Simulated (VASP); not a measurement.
# Si (Ibca) in VASP: notebook

The runs below take Si through single point, with PBEsol.

All numbers are computed with VASP 6.6.1; they aren't measurements. Logs are shortened: lines on timing, memory, paths and dates and some standing lists are left out, and cuts for length are marked.

### 1 The cell of the first run

The structure is orthorhombic, space group Ibca (No. 73). Conventional cell: a = 6.349 Å, b = 6.992 Å, c = 6.992 Å, α = 90.00°, β = 90.00°, γ = 90.00°. Within 3.1 Å of Si (site symmetry 1) lie 4 Si at 2.36 to 2.51 Å.

### 2 Single point, PBEsol (19.40 Å³/atom)

File INCAR:

```
SYSTEM = Si
PREC = Accurate
ENCUT = 520
EDIFF = 1E-6
ISMEAR = 0
SIGMA = 0.15
LREAL = .FALSE.
LASPH = .TRUE.
NELM = 80
ALGO = Normal
ISIF = 2
LWAVE = .FALSE.
LCHARG = .FALSE.
GGA = PS
NBANDS = 26
```

File KPOINTS:

```
Automatic mesh
0
G
  10 10 10
  0 0 0
```

File POSCAR:

```
Si
1.0
   -3.4962049428      3.4962049428      3.1745540881
    3.4962049428     -3.4962049428      3.1745540881
    3.4962049428      3.4962049428     -3.1745540881
Si
8
Direct
    0.2047947401      0.2047947401      0.2047947401
    0.5000000000      0.0000000000      0.2952052599
    0.2952052599      0.5000000000      0.0000000000
    0.0000000000      0.2952052599      0.5000000000
    0.7952052599      0.7952052599      0.7952052599
    0.5000000000      0.0000000000      0.7047947401
    0.7047947401      0.5000000000      0.0000000000
    0.0000000000      0.7047947401      0.5000000000
```

Potentials or basis: VASP PAW PBE potentials, release 64 (Si).

Launch:

```console
> cat potpaw_PBE.64/Si/POTCAR > POTCAR
> mpirun -np 1 vasp_std > vasp.out
```

OUTCAR:

```text
SYSTEM = Si
   PREC = Accurate
   ENCUT = 520
   EDIFF = 1E-6
   ISMEAR = 0
   LREAL = .FALSE.
   LASPH = .TRUE.
   NELM = 80
   ISIF = 2
   GGA = PS

 ion  position               nearest neighbor table
   1  0.205  0.205  0.205-   3 2.36   5 2.41   4 2.44   2 2.51
   2  0.500  0.000  0.295-   4 2.36   6 2.41   3 2.44   1 2.51
   3  0.295  0.500  0.000-   1 2.36   7 2.41   2 2.44   4 2.51
   4  0.000  0.295  0.500-   2 2.36   8 2.41   1 2.44   3 2.51
   5  0.795  0.795  0.795-   7 2.36   1 2.41   8 2.44   6 2.51
   6  0.500  0.000  0.705-   8 2.36   2 2.41   7 2.44   5 2.51
   7  0.705  0.500  0.000-   5 2.36   3 2.41   6 2.44   8 2.51
   8  0.000  0.705  0.500-   6 2.36   4 2.41   5 2.44   7 2.51

  LATTYP: Found a body centered tetragonal cell.
 ALAT       =     6.9924098856
 C/A-ratio  =     0.9080000000

  Lattice vectors:

 A1 = (  -3.4962049428,   3.4962049428,   3.1745540881)
 A2 = (   3.4962049428,  -3.4962049428,   3.1745540881)
 A3 = (   3.4962049428,   3.4962049428,  -3.1745540881)

Analysis of symmetry for initial positions (statically):
=====================================================================
 Subroutine PRICEL returns:
 Original cell was already a primitive cell.

 Routine SETGRP: Setting up the symmetry group for a
 body centered tetragonal supercell.

 Subroutine GETGRP returns: Found  8 space group operations
 (whereof  2 operations were pure point group operations)
 out of a pool of 16 trial point group operations.

The static configuration has the point symmetry S_2 .
 The point group associated with its full space group is D_2h.

Analysis of symmetry for dynamics (positions and initial velocities):
=====================================================================
 Subroutine PRICEL returns:
 Original cell was already a primitive cell.

 Routine SETGRP: Setting up the symmetry group for a
 body centered tetragonal supercell.

 Subroutine GETGRP returns: Found  8 space group operations
 (whereof  2 operations were pure point group operations)
 out of a pool of 16 trial point group operations.

The dynamic configuration has the point symmetry S_2 .
 The point group associated with its full space group is D_2h.

 Subroutine INISYM returns: Found  8 space group operations
 (whereof  2 operations are pure point group operations),
 and found     1 'primitive' translations

----------------------------------------------------------------------------------------

                                     Primitive cell

  volume of cell :     155.2160

  direct lattice vectors                    reciprocal lattice vectors
    -3.496204943  3.496204943  3.174554088     0.000000000  0.143012211  0.157502435
     3.496204943 -3.496204943  3.174554088     0.143012211  0.000000000  0.157502435
     3.496204943  3.496204943 -3.174554088     0.143012211  0.143012211  0.000000000

  length of vectors
     5.875771580  5.875771580  5.875771580     0.212742825  0.212742825  0.202249809

  position of ions in fractional coordinates (direct lattice)
     0.204794740  0.204794740  0.204794740
     0.500000000  0.000000000  0.295205260
     0.295205260  0.500000000  0.000000000
     1.000000000  0.295205260  0.500000000
     0.795205260  0.795205260  0.795205260
     0.500000000  1.000000000  0.704794740
     0.704794740  0.500000000  0.000000000
     0.000000000  0.704794740  0.500000000

  ion indices of the primitive-cell ions
   primitive index   ion index
                 1           1
                 2           2
                 3           3
                 4           4
                 5           5
                 6           6
                 7           7
                 8           8

----------------------------------------------------------------------------------------

 KPOINTS: Automatic mesh

Automatic generation of k-mesh.
 Grid dimensions read from file:
 generate k-points for:   10   10   10

 Generating k-lattice:

  Cartesian coordinates                     Fractional coordinates (reciprocal lattice)
     0.000000000  0.014301221  0.015750244     0.100000000  0.000000000  0.000000000
     0.014301221  0.000000000  0.015750244     0.000000000  0.100000000  0.000000000
     0.014301221  0.014301221  0.000000000     0.000000000  0.000000000  0.100000000

  Length of vectors
     0.021274283  0.021274283  0.020224981

  Shift w.r.t. Gamma in fractional coordinates (k-lattice)
     0.000000000  0.000000000  0.000000000

 Subroutine IBZKPT returns following result:
 ===========================================

 Found    171 irreducible k-points:

 Following reciprocal coordinates:
            Coordinates               Weight
  0.000000  0.000000  0.000000      1.000000
  0.100000  0.000000 -0.000000      4.000000
  0.100000  0.000000 -0.100000      4.000000
  0.200000  0.000000 -0.000000      4.000000
  0.200000  0.000000 -0.200000      4.000000
  0.300000 -0.000000  0.000000      4.000000
[... 16 lines left out ...]
[... 38 lines left out ...]
   IALGO  =     38    algorithm
   IMIX   =      4    mixing-type and parameters
     AMIX     =   0.40;   BMIX     =  1.00
     AMIX_MAG =   1.60;   BMIX_MAG =  1.00
  volume/ion in A,a.u.               =      19.40       130.93
  Fermi-wavevector in a.u.,A,eV,Ry     =   0.967118  1.827587 12.725755  0.935317
  Thomas-Fermi vector in A             =   2.096976
   LORBIT       =      0    0 simple, 1 ext, 2 COOP (PROOUT), +10 PAW based schemes
   GGA     = PS    functional components
   LHFCALC =     F    Hartree Fock is set to
   AEXX    =    0.0000 exact exchange contribution
   IVDW    =     0    specifies the selected vdW correction
   LEPSILON=     F    determine dielectric tensor
   LRPA    =     F    only Hartree local field effects (RPA)
 non-spin polarized calculation
 Gauss-broadening in eV      SIGMA  =   0.15
  energy-cutoff  :      520.00
  volume of cell :      155.22
 maximum number of plane-waves:      4216
 NGX is ok and might be reduce to    48

 number of electron      31.9999999 magnetization

 Free energy of the ion-electron system (eV)
  ---------------------------------------------------
  ext. energy  EPLUGINS =         0.00000000
  ---------------------------------------------------
  free energy    TOTEN  =       -44.40925819 eV

  energy without entropy =      -44.39495693  energy(sigma->0) =      -44.40210756

 E-fermi :   6.3786     XC(G=0):  -9.8498

 val. band max:        6.3714969257   @ k =   0.4000  -0.4000   0.4000
 cond. band min:       6.3865686334   @ k =   0.5000   0.5000   0.3000
 fundamental gap:      0.0150717078
 Fermi energy:         6.3785752299

 k-point     1 :       0.0000    0.0000    0.0000
  band No.  band energies     occupation
      1      -5.8519      2.00000
      2      -1.8308      2.00000
      3      -1.8119      2.00000
      4      -1.1977      2.00000
      5      -0.9709      2.00000
      6       0.0084      2.00000
[... 18 lines left out ...]
     25      11.5926      0.00000
     26      11.8875      0.00000

 k-point     2 :       0.1000    0.0000   -0.0000
  band No.  band energies     occupation
      1      -5.7910      2.00000
      2      -1.9326      2.00000
      3      -1.9300      2.00000
      4      -1.5022      2.00000
      5      -0.9721      2.00000
      6       0.1381      2.00000
[... 18 lines left out ...]
     25      11.5481      0.00000
     26      11.5839      0.00000

 k-point     3 :       0.1000    0.0000   -0.1000
  band No.  band energies     occupation
      1      -5.7909      2.00000
      2      -2.0978      2.00000
      3      -1.7420      2.00000
      4      -1.4208      2.00000
      5      -1.0785      2.00000
      6      -0.0519      2.00000
[... 572 lines left out ...]
 k-point    23 :      -0.3000    0.1000   -0.0000
  band No.  band energies     occupation
      1      -5.4476      2.00000
      2      -2.6365      2.00000
      3      -2.5561      2.00000
      4      -1.9990      2.00000
      5      -0.8641      2.00000
      6       0.0180      2.00000
[... 18 lines left out ...]
     25      10.8735      0.00000
     26      11.0217      0.00000

 k-point    24 :      -0.2000    0.0000    0.3000
  band No.  band energies     occupation
      1      -5.4466      2.00000
      2      -2.7175      2.00000
      3      -2.5399      2.00000
      4      -1.8790      2.00000
      5      -0.7707      2.00000
      6      -0.3500      2.00000
[... 18 lines left out ...]
     25      11.0700      0.00000
     26      11.3122      0.00000

 [... further k-points ...]

------------------------ aborting loop because EDIFF is reached ----------------------------------------

  FORCE on cell =-STRESS in cart. coord.  units (eV):
  Direction    XX          YY          ZZ          XY          YZ          ZX
  --------------------------------------------------------------------------------------
  -------------------------------------------------------------------------------------
  Total       -9.8685725     -9.3825154      1.2224097      0.0000000      0.0000000      0.0000000
  in kB     -101.8658075    -96.8486071     12.6180105      0.0000000      0.0000000      0.0000000
  external PRESSURE =     -62.0321347 kB  Pullay stress =       0.0000000 kB

 VOLUME and BASIS-vectors are now :
 -----------------------------------------------------------------------------
  energy-cutoff  :      520.00
  volume of cell :      155.22
      direct lattice vectors                 reciprocal lattice vectors
    -3.496204943  3.496204943  3.174554088     0.000000000  0.143012211  0.157502435
     3.496204943 -3.496204943  3.174554088     0.143012211  0.000000000  0.157502435
     3.496204943  3.496204943 -3.174554088     0.143012211  0.143012211  0.000000000

 POSITION                                       TOTAL-FORCE (eV/Angst)
 -----------------------------------------------------------------------------------
      0.71600      0.71600      0.65013        -0.244964      0.200350     -0.409043
     -0.71600      2.78020      0.65013         0.244964     -0.200350     -0.409043
      0.71600     -0.71600      2.52442        -0.244964     -0.200350      0.409043
      2.78020      0.71600     -0.65013         0.244964      0.200350      0.409043
      2.78020      2.78020      2.52442         0.244964     -0.200350      0.409043
      0.71600      4.21221     -0.65013        -0.244964      0.200350      0.409043
     -0.71600      0.71600      3.82469         0.244964      0.200350     -0.409043
      4.21221     -0.71600      0.65013        -0.244964     -0.200350     -0.409043
 -----------------------------------------------------------------------------------
    total drift:                               -0.000000     -0.000000      0.000000

  FREE ENERGIE OF THE ION-ELECTRON SYSTEM (eV)
  ---------------------------------------------------
  free  energy   TOTEN  =       -44.4092581937 eV

  energy  without entropy=      -44.3949569268  energy(sigma->0) =      -44.40210756
```

It took 8.9 min on 1 thread of Intel Xeon Platinum 8488C (Sapphire Rapids), shared host; peak memory 0.62 GiB.

What came out:

```yaml
Free_energy: -44.4093 eV
Pressure: -6.2 GPa
Largest_force: 0.517 eV/Å
Band_gap_on_the_k_mesh: zero (bands 16 and 17 overlap by 0.25 eV)
```

Forces on the atoms (eV/Å):
```
Si  -0.245  0.200 -0.409
Si   0.245 -0.200 -0.409
Si  -0.245 -0.200  0.409
Si   0.245  0.200  0.409
Si   0.245 -0.200  0.409
Si  -0.245  0.200  0.409
Si   0.245  0.200 -0.409
Si  -0.245 -0.200 -0.409
```

Stress tensor (GPa, compression positive):
```
-10.19   0.00   0.00
  0.00  -9.68   0.00
  0.00   0.00   1.26
```

Caveat: the stress differs along the axes, from -10 to 1 GPa; semilocal functionals underestimate gaps, and a narrow one can read as zero; the PAW data sets were made with another functional, which shifts forces and pressure a little.

### 3 Single point, PBEsol (16.53 Å³/atom)

This run uses another cell than the first one, of 16.53 Å³/atom.

File INCAR:

```
ALGO = Normal
EDIFF = 1E-7
ENCUT = 520
GGA = PS
ISIF = 2
ISMEAR = 0
LASPH = True
LCHARG = False
LREAL = False
LWAVE = False
NBANDS = 26
NELM = 60
PREC = Accurate
SIGMA = 0.15
```

File KPOINTS:

```
k-points
0
Gamma
  10 10 10
```

Changes to POSCAR since step 2:

```diff
@@ -2,5 +2,5 @@
 1.0
-   -3.4962049428      3.4962049428      3.1745540881
-    3.4962049428     -3.4962049428      3.1745540881
-    3.4962049428      3.4962049428     -3.1745540881
+   -3.1581766142      3.1581766142      3.3141905389
+    3.1581766142     -3.1581766142      3.3141905389
+    3.1581766142      3.1581766142     -3.3141905389
 Si
```

Potentials or basis: VASP PAW PBE potentials, release 64 (Si).

Launch:

```console
> cat potpaw_PBE.64/Si/POTCAR > POTCAR
> mpirun -np 1 vasp_std > vasp.out
```

It took 17 min on 1 thread of Intel Xeon 8259CL, shared host; peak memory 0.52 GiB.

It converged, with:

```
Free energy            : -44.5581 eV
Pressure               : 10.5 GPa
Largest force          : 0.627 eV/Å
Band gap on the k mesh : zero (bands 16 and 17 overlap by 0.44 eV)
```

Forces in eV/Å, atoms in the order of the input:
```
Si   0.396 -0.140  0.466
Si  -0.396  0.140  0.466
Si   0.396  0.140 -0.466
Si  -0.396 -0.140 -0.466
Si  -0.396  0.140 -0.466
Si   0.396 -0.140 -0.466
Si  -0.396 -0.140  0.466
Si   0.396  0.140  0.466
```

Stress tensor (GPa, compression positive):
```
13.18  0.00  0.00
 0.00 13.32  0.00
 0.00  0.00  5.00
```

Levels at points of the mesh, in eV from the Fermi level:
```tsv
k point	band 14	band 15	band 16	band 17	band 18	band 19
(0.00, 0.00, 0.00)	-1.85	-1.28	-0.56	1.07	2.10	2.19
(0.50, 0.00, 0.00)	-2.12	-1.11	-1.11	0.08	0.08	2.26
(0.00, 0.50, 0.00)	-2.22	-1.44	-1.44	0.54	0.54	2.14
(0.50, 0.50, 0.00)	-2.17	-1.48	-1.48	0.38	0.38	1.87
(0.50, 0.50, 0.50)	-0.61	0.09	0.34	0.63	2.62	2.70
```

Caveat: the stress differs along the axes, from 5 to 13 GPa; semilocal functionals underestimate gaps, and a narrow one can read as zero; the PAW data sets were made with another functional, which shifts forces and pressure a little.

### 4 Single point, PBEsol (18.25 Å³/atom)

This run uses another cell than the first one, of 18.25 Å³/atom.

File INCAR:

```
PREC = Accurate
ENCUT = 520
EDIFF = 1E-6
ISMEAR = 0
SIGMA = 0.15
LREAL = F
LASPH = T
NELM = 100
ALGO = Normal
ISIF = 2
LWAVE = F
LCHARG = T
GGA = PS
LELF = T
LVHAR = T
NBANDS = 26
```

File KPOINTS:

```
regular mesh
0
Gamma
  10 10 10
```

Changes to POSCAR since step 3:

```diff
@@ -2,5 +2,5 @@
 1.0
-   -3.1581766142      3.1581766142      3.3141905389
-    3.1581766142     -3.1581766142      3.3141905389
-    3.1581766142      3.1581766142     -3.3141905389
+   -3.2122667732      3.2122667732      3.5376693974
+    3.2122667732     -3.2122667732      3.5376693974
+    3.2122667732      3.2122667732     -3.5376693974
 Si
```

Launch:

```console
> cat potpaw_PBE.64/Si/POTCAR > POTCAR
> mpirun -np 1 vasp_std > vasp.out
```

Wall time 7.9 min (1 thread of AMD EPYC 9R45 (Zen 5), shared host); peak memory 0.58 GiB.

Results (log left out):

```yaml
Free_energy: -44.5990 eV
Pressure: -1.1 GPa
Largest_force: 0.591 eV/Å
Band_gap_on_the_k_mesh: zero (bands 16 and 17 overlap by 0.38 eV)
```

Forces in eV/Å, atoms in the order of the input:
```
Si   0.215 -0.508  0.213
Si  -0.215  0.508  0.213
Si   0.215  0.508 -0.213
Si  -0.215 -0.508 -0.213
Si  -0.215  0.508 -0.213
Si   0.215 -0.508 -0.213
Si  -0.215 -0.508  0.213
Si   0.215  0.508  0.213
```

Stress tensor (GPa, compression positive):
```
  3.34   0.00   0.00
  0.00   3.88   0.00
  0.00   0.00 -10.46
```

Levels at points of the mesh, in eV from the Fermi level:
```tsv
k point	band 14	band 15	band 16	band 17	band 18	band 19
(0.00, 0.00, 0.00)	-2.19	-1.10	-0.20	0.48	2.32	2.51
(0.50, 0.00, 0.00)	-1.86	-0.81	-0.81	-0.02	-0.02	2.11
(0.00, 0.50, 0.00)	-1.95	-1.38	-1.38	0.79	0.79	1.92
(0.50, 0.50, 0.00)	-1.96	-1.54	-1.54	0.47	0.47	1.59
(0.50, 0.50, 0.50)	-0.59	-0.18	0.16	0.80	2.02	2.24
```

Caveat: the stress differs along the axes, from -10 to 4 GPa; semilocal functionals underestimate gaps, and a narrow one can read as zero; the PAW data sets were made with another functional, which shifts forces and pressure a little.

### 5 Single point, PBEsol (18.25 Å³/atom)

This run uses another cell than the first one, of 18.25 Å³/atom.

File INCAR:

```
ALGO     = Normal         # electronic algorithm
EDIFF    = 1E-6           # SCF threshold, eV
ENCUT    = 520            # plane-wave cutoff, eV
GGA      = PS             # functional
ISIF     = 2              # what is computed and relaxed
ISMEAR   = 0              # smearing method
LASPH    = T              # aspherical terms in the spheres
LCHARG   = F              # write CHGCAR
LREAL    = F              # projectors in reciprocal space
LWAVE    = F              # write WAVECAR
NBANDS   = 26             # bands
NELM     = 60             # most SCF steps
PREC     = Accurate       # precision mode
SIGMA    = 0.15           # smearing width, eV
```

File KPOINTS:

```
k-points
0
Gamma
  10 10 10
```

Changes to POSCAR since step 4:

```diff
@@ -2,5 +2,5 @@
 1.0
-   -3.2122667732      3.2122667732      3.5376693974
-    3.2122667732     -3.2122667732      3.5376693974
-    3.2122667732      3.2122667732     -3.5376693974
+   -3.2643731619      3.2643731619      3.4256331961
+    3.2643731619     -3.2643731619      3.4256331961
+    3.2643731619      3.2643731619     -3.4256331961
 Si
```

Launch:

```console
> cat potpaw_PBE.64/Si/POTCAR > POTCAR
> mpirun -np 1 vasp_std > vasp.out
```

Wall time 6.7 min (1 thread of AMD EPYC 9R45 (Zen 5), shared host); peak memory 0.58 GiB.

The run converged. Its results:

```
Free energy            : -44.9107 eV
Pressure               : -1.3 GPa
Largest force          : 0.300 eV/Å
Band gap on the k mesh : zero (bands 16 and 17 overlap by 0.26 eV)
```

Forces in eV/Å, atoms in the order of the input:
```
Si   0.071 -0.273  0.101
Si  -0.071  0.273  0.101
Si   0.071  0.273 -0.101
Si  -0.071 -0.273 -0.101
Si  -0.071  0.273 -0.101
Si   0.071 -0.273 -0.101
Si  -0.071 -0.273  0.101
Si   0.071  0.273  0.101
```

Stress tensor (GPa, compression positive):
```
 0.98  0.00  0.00
 0.00  1.09  0.00
 0.00  0.00 -6.05
```

Levels at points of the mesh, in eV from the Fermi level:
```tsv
k point	band 14	band 15	band 16	band 17	band 18	band 19
(0.00, 0.00, 0.00)	-1.77	-1.27	-0.57	1.06	2.02	2.10
(0.50, 0.00, 0.00)	-2.00	-1.07	-1.07	0.16	0.16	2.06
(0.00, 0.50, 0.00)	-2.09	-1.34	-1.34	0.57	0.57	1.96
(0.50, 0.50, 0.00)	-2.04	-1.41	-1.41	0.41	0.41	1.86
(0.50, 0.50, 0.50)	-0.63	0.03	0.23	0.51	2.48	2.56
```

Caveat: the stress differs along the axes, from -6 to 1 GPa; semilocal functionals underestimate gaps, and a narrow one can read as zero; the PAW data sets were made with another functional, which shifts forces and pressure a little.

### 6 Overview

```tsv
cell	gap on the mesh (eV)	pressure (GPa)	largest force (eV/Å)
a = 5.876 Å, angles 107.0, 107.0, 114.6°, 8 atoms	none	-6.2	0.52
a = 5.562 Å, angles 110.8, 110.8, 106.8°, 8 atoms	none	10.5	0.63
a = 5.758 Å, angles 112.2, 112.2, 104.2°, 8 atoms	none	-1.1	0.59
a = 5.749 Å, angles 110.8, 110.8, 106.8°, 8 atoms	none	-1.3	0.30
```

Alike in all rows: task single point; level PBEsol; potentials or basis VASP PAW PBE potentials, release 64 (Si); no spin polarisation; k mesh 10 × 10 × 10; cutoff (eV) 520; smearing gaussian 0.15 eV.

Caveats: semilocal functionals underestimate gaps, and a narrow one can read as zero; the PAW data sets were made with another functional, which shifts forces and pressure a little; the stress differs along the axes, from -10 to 1 GPa (at least some runs); the stress differs along the axes, from 5 to 13 GPa (at least some runs); the stress differs along the axes, from -10 to 4 GPa (at least some runs); the stress differs along the axes, from -6 to 1 GPa (at least some runs).

Total energies depend on the potentials used, so only differences within one code and one set of settings carry meaning.

The gap in the log of VASP goes by the Fermi energy; the results here count the filled bands.